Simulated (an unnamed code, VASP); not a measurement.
**ReF3 in VASP and in the unnamed code**

Contents of INCAR:

```
ALGO = Normal
EDIFF = 1E-6
ENCUT = 520
GGA = PS
ISIF = 2
ISMEAR = 0
ISPIN = 2
LASPH = T
LCHARG = F
LMAXMIX = 4
LORBIT = 11
LREAL = F
LWAVE = F
MAGMOM = 1.07 0 0 0
NBANDS = 26
NELM = 150
PREC = Accurate
SIGMA = 0.05
```

Contents of KPOINTS:

```
k-points
0
Gamma
  8 8 8
```

The input POSCAR:

```
ReF3
1.0
    4.0476022547      0.0000000000      0.0000000000
    0.0000000000      4.0476022547      0.0000000000
    0.0000000000      0.0000000000      4.0476022547
Re F
1 3
Direct
    0.0000000000      0.0000000000      0.0000000000
    0.5000000000      0.0000000000      0.0000000000
    0.0000000000      0.0000000000      0.5000000000
    0.0000000000      0.5000000000      0.0000000000
```

Input for the unnamed code:

```yaml
crystal:
  lattice:
    - [4.0476022547, 0.0, 0.0]
    - [0.0, 4.0476022547, 0.0]
    - [0.0, 0.0, 4.0476022547]
  atoms:
    - { symbol: Re, position: [0.0, 0.0, 0.0], spin: 1.07 }
    - { symbol: F, position: [0.5, 0.0, 0.0] }
    - { symbol: F, position: [0.0, 0.0, 0.5] }
    - { symbol: F, position: [0.0, 0.5, 0.0] }
basis:
  ecutwfc: 420
  ecutrho_ratio: 4
kpoints:
  mp_grid: { grid: [8, 8, 8] }
hamiltonian:
  xc: pbesol
scf:
  occupations: { method: gaussian, width: 0.05 }
output:
  forces: true
  stress: true
  eigenvalues: true
  populations: true
magnetization:
  spin_polarized: true
```

Alike in both runs: task single point; functional PBEsol; k mesh 8 × 8 × 8; occupations gaussian, width 0.05 eV; collinear spin.

|  | VASP | unnamed code |
| --- | --- | --- |
| version | VASP 6.6.1 | unnamed code |
| potentials or method | VASP PAW PBE potentials, release 64 (Re, F) | scalar-relativistic, plane waves, PAW |
| plane-wave cutoff (eV) | 520 | 420 |
| valence electrons in the cell | 28 | 36 |

VASP gave:

- gap on the k mesh at the Fermi level (eV): none
- pressure (GPa): -1.1
- net moment per atom (μB): 0.50
- size of the moment on the site where the two differ most (μB): 1.68

**Question.** Which values does the unnamed code return?

**Answer.** gap on the k mesh at the Fermi level (eV): none; pressure (GPa): -2.2; net moment per atom (μB): 0.50; size of the moment on the site where the two differ most (μB): 1.01.

VASP's potentials were made for PBE, not for PBEsol. Site moments also hang on the region over which each program counts them. A gap of «none» marks a metal or a gap that the smearing closes. VASP's potentials hold 28 valence electrons a cell and the unnamed code's 36, so a difference there can come from the potentials and not from the codes.

Spin-orbit coupling is off throughout.

Run times:

- unnamed code: 5 s of wall time on 4 threads (processor not recorded), started by `dft run input.yaml --threads 4 --pin off --max-ram 4096MiB --backend cpu --events-out ev --progress --plain --runs-dir out`.

Each time is that of a single run on a shared host, so it is rough. A run may also have computed things that aren't shown. The unnamed code was a development build.
